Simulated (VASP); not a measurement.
# HfTi4S8 in VASP: further runs, part 2 of 2

VASP 6.6.1.

## (4) Single point, PBE

The input, INCAR:

```
  PREC = Accurate
  ENCUT = 400
  EDIFF = 1E-6
  ISMEAR = 0
  SIGMA = 0.15
  LREAL = F
  LASPH = T
  NELM = 120
  ALGO = Normal
  ISIF = 2
  LWAVE = F
  LCHARG = F
  GGA = PE
  NBANDS = 65
  GGA_COMPAT = F
  NELMDL = -8
```

The input, KPOINTS:

```
regular mesh
0
Gamma
  4 4 1
```

The input, POSCAR:

```
HfTi4S8
1.0
    6.8200000000      0.0000000000      0.0000000000
   -3.4100000000      5.9062930000      0.0000000000
    0.0000000000      0.0000000000     14.9000000000
Ti S Hf
4 8 1
Direct
    0.0055251485      0.0087391533      0.1719919463
   -0.0031280418      0.4821069662      0.1529558389
    0.5117463351      0.0107178902      0.1725013423
    0.5073400124      0.5072630159      0.1636129530
    0.3613857151      0.2117978231      0.2808569799
    0.1720565965      0.3209310815      0.0689882550
    0.2941596968      0.6625627953      0.2618395302
    0.1731028277      0.8356437786      0.0775514765
    0.8171235588      0.1236406660      0.2813644295
    0.6592134549      0.3220764700      0.0694865101
    0.8792896515      0.6626323821      0.2619130201
    0.6764492393      0.8440075696      0.0750404698
    0.5763246959      0.6414461660      0.3390784564
```

Potentials or basis: VASP PAW PBE potentials, release 64 (Ti_sv, S, Hf_pv).

Started as:

```sh
$ cat potpaw_PBE.64/Ti_sv/POTCAR potpaw_PBE.64/S/POTCAR potpaw_PBE.64/Hf_pv/POTCAR > POTCAR
$ mpirun -np 1 vasp_std > vasp.out
```

OUTCAR:

```text
PREC = Accurate
   ENCUT = 400
   EDIFF = 1E-6
   ISMEAR = 0
   LREAL = F
   LASPH = T
   NELM = 120
   ISIF = 2
   GGA = PE
   NELMDL = -8

 ion  position               nearest neighbor table
   1  0.006  0.009  0.172-   6 2.40  12 2.42   9 2.43   8 2.46  11 2.46   5 2.66
   2  0.997  0.482  0.153-   6 2.35  10 2.35   8 2.37   7 2.40  11 2.40   9 2.85
   3  0.512  0.011  0.173-  10 2.40  12 2.44   9 2.44   8 2.45   7 2.47   5 2.64
   4  0.507  0.507  0.164-  12 2.39   6 2.43  10 2.44   5 2.47   7 2.63  11 2.65  13 2.73
[... 901 lines left out ...]
  energy-cutoff  :      400.00
  volume of cell :      600.19
      direct lattice vectors                 reciprocal lattice vectors
     6.820000000  0.000000000  0.000000000     0.146627566  0.084655468  0.000000000
    -3.410000000  5.906293000  0.000000000     0.000000000  0.169310937  0.000000000
     0.000000000  0.000000000 14.900000000     0.000000000  0.000000000  0.067114094

 POSITION                                       TOTAL-FORCE (eV/Angst)
 -----------------------------------------------------------------------------------
      0.00788      0.05162      2.56268         0.006667      0.008294      0.046753
      5.15468      2.84746      2.27904        -0.007777      0.061827     -0.066493
      3.45356      0.06330      2.57027         0.010497      0.000424      0.039801
      1.73029      2.99604      2.43783         0.007424      0.017302      0.016673
      1.74242      1.25094      4.18477        -0.002955      0.031829      0.019908
      0.07905      1.89551      1.02792        -0.000326     -0.009388     -0.013164
     -0.25317      3.91329      3.90141         0.037487     -0.028184      0.016453
     -1.66898      4.93556      1.15552        -0.001546      0.037607     -0.031868
      5.15117      0.73026      4.19233        -0.002586     -0.085018      0.092918
      3.39755      1.90228      1.03535         0.000444     -0.014212     -0.020566
      3.73718      3.91370      3.90250        -0.044731     -0.030003      0.016909
      1.73532      4.98496      1.11810         0.002801      0.021972     -0.001487
      1.74320      3.78857      5.05227        -0.005397     -0.012451     -0.115836
 -----------------------------------------------------------------------------------
    total drift:                               -0.000325     -0.000333     -0.001675

  FREE ENERGIE OF THE ION-ELECTRON SYSTEM (eV)
  ---------------------------------------------------
  free  energy   TOTEN  =       -88.3544605157 eV

  energy  without entropy=      -88.2335134844  energy(sigma->0) =      -88.29398700
```

OSZICAR:

```text
N       E                     dE             d eps       ncg     rms          rms(c)
DAV:   1     0.966039012552E+03    0.96604E+03   -0.44535E+04  1572   0.119E+03
DAV:   2     0.399777183098E+02   -0.92606E+03   -0.90439E+03  1581   0.360E+02
DAV:   3    -0.871384671814E+02   -0.12712E+03   -0.12584E+03  1751   0.126E+02
[... 24 lines left out ...]
DAV:  28    -0.883544251620E+02   -0.57917E-04   -0.27604E-06  1064   0.562E-03    0.289E-03
DAV:  29    -0.883544499678E+02   -0.24806E-04   -0.21137E-06  1024   0.326E-03    0.155E-03
DAV:  30    -0.883544546213E+02   -0.46535E-05   -0.56360E-07  1048   0.201E-03    0.144E-03
DAV:  31    -0.883544580968E+02   -0.34755E-05   -0.45985E-07  1000   0.185E-03    0.531E-04
DAV:  32    -0.883544597218E+02   -0.16249E-05   -0.29537E-07  1040   0.112E-03    0.580E-04
DAV:  33    -0.883544605157E+02   -0.79398E-06   -0.88637E-08   944   0.792E-04
   1 F= -.88354461E+02 E0= -.88293987E+02  d E =-.120947E+00
```

stdout:

```text
POSCAR found type information on POSCAR TiS Hf
 POSCAR found :  3 types and      13 ions
 scaLAPACK will be used
 LDA part: xc-table for (Slater+PW92), standard interpolation
 POSCAR, INCAR and KPOINTS ok, starting setup
 FFT: planning ... GRIDC
 FFT: planning ... GRID_SOFT
 FFT: planning ... GRID
 WAVECAR not read
 entering main loop
```

Wall time 23 min (1 thread of Oxide Virtual Turin-like, shared host); peak memory 0.57 GiB.

What came out:

```yaml
Free_energy: -88.3545 eV
Largest_force: 0.126 eV/Å
Band_gap_on_the_k_mesh: zero (bands 53 and 54 overlap by 0.26 eV)
```

Forces in eV/Å, atoms in the order of the input:
```
Ti   0.007  0.008  0.047
Ti  -0.008  0.062 -0.066
Ti   0.010  0.000  0.040
Ti   0.007  0.017  0.017
S   -0.003  0.032  0.020
S    0.000 -0.009 -0.013
S    0.037 -0.028  0.016
S   -0.002  0.038 -0.032
S   -0.003 -0.085  0.093
S    0.000 -0.014 -0.021
S   -0.045 -0.030  0.017
S    0.003  0.022 -0.001
Hf  -0.005 -0.012 -0.116
```

Levels at points of the mesh, in eV from the Fermi level:
```csv
k point,band 49,band 50,band 51,band 52,band 53,band 54,band 55,band 56,band 57,band 58
"(0.00, 0.00, 0.00)",-2.11,-1.28,-1.10,-0.71,-0.29,-0.20,0.12,0.15,0.38,0.67
"(0.50, 0.00, 0.00)",-2.10,-1.97,-1.84,-0.26,-0.07,0.15,0.28,0.44,0.61,0.71
"(0.00, 0.50, 0.00)",-2.21,-2.20,-1.64,-0.60,-0.10,0.15,0.46,0.50,0.60,0.79
"(0.50, 0.50, 0.00)",-2.11,-1.96,-1.85,-0.25,-0.06,0.13,0.29,0.45,0.61,0.71
```

Caveat: there is no dipole correction, which matters where the two faces differ; spin-orbit coupling is left out, which moves the levels of the heavy elements.

## (5) Summary

| cell | gap on the mesh (eV) | largest force (eV/Å) |
| --- | --- | --- |
| as given, atomic positions A | none | 1.10 |
| as given, atomic positions B | none | 1.23 |
| as given, atomic positions C | none | 0.13 |

Alike in all rows: task single point; level PBE; potentials or basis VASP PAW PBE potentials, release 64 (Ti_sv, S, Hf_pv); no spin polarisation; k mesh 4 × 4 × 1; cutoff (eV) 400; smearing gaussian 0.15 eV.

Caveats: there is no dipole correction, which matters where the two faces differ; spin-orbit coupling is left out, which moves the levels of the heavy elements.

Absolute energies hang on the potentials; compare differences alone.
